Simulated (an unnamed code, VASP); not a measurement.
# One calculation of I, two programs

```
CELL_PARAMETERS angstrom
0.00000 3.48977 3.48977
3.48977 0.00000 3.48977
3.48977 3.48977 0.00000
ATOMIC_POSITIONS crystal
I 0.71750 0.92750 0.92750
I 0.28250 0.07250 0.07250
```

Change from the starting cell: shortest bond scaled by 0.58, crystal datasets.

Alike in both runs: task electric field gradients; functional LDA; k mesh 8 × 8 × 8; occupations fermi-dirac, width 0.05 eV; no spin polarisation.

|  | VASP | unnamed code |
| --- | --- | --- |
| version | VASP 6.6.1 | unnamed code |
| potentials or method | VASP PAW LDA potentials, release 64 (I), cutoff 520 eV | all-electron PAW with datasets made for the crystal, scalar-relativistic |

```tsv
	VASP	unnamed code	unnamed code less VASP
pressure (GPa)	95.6	87.5	-8.14
traceless stress, the component that is largest in VASP (GPa)	-94.08	-85.99	+8.088
rms of the force components (eV/Å)	48.630	44.356	-4.2742
size of Vzz on the site where it differs most (V/Å²)	188.5	438.3	+249.81
```

LDA's correlation is that of Perdew and Zunger in VASP and of Perdew and Wang (1992) in the unnamed code. Atom by atom the forces differ by 4.274 eV/Å (rms over components). Both programs put the cell under a high pressure, so it lies far from rest at this level. The unnamed code ran all-electron here, and VASP with PAW potentials.

Spin-orbit coupling is off throughout. Noted on VASP's run: the cell as given lies far from equilibrium.

Time and hardware:

|  | VASP | unnamed code |
| --- | --- | --- |
| wall time | not given | 78 s |
| run on | 1 core | 1 thread |
| processor | Intel Xeon 6975P-C (Granite Rapids) | Arm Neoverse V1 |
| launch command | `mpirun -np 1 vasp_std > vasp.out` | `dft run input.yaml --threads 1 --pin off --max-ram 2048MiB --backend cpu --events-out ev --progress --plain --runs-dir out` |

Each run was timed once on a shared host, so it is rough. A run may also have computed things that aren't shown. The unnamed code was a development build. These times show the scale of the cost.
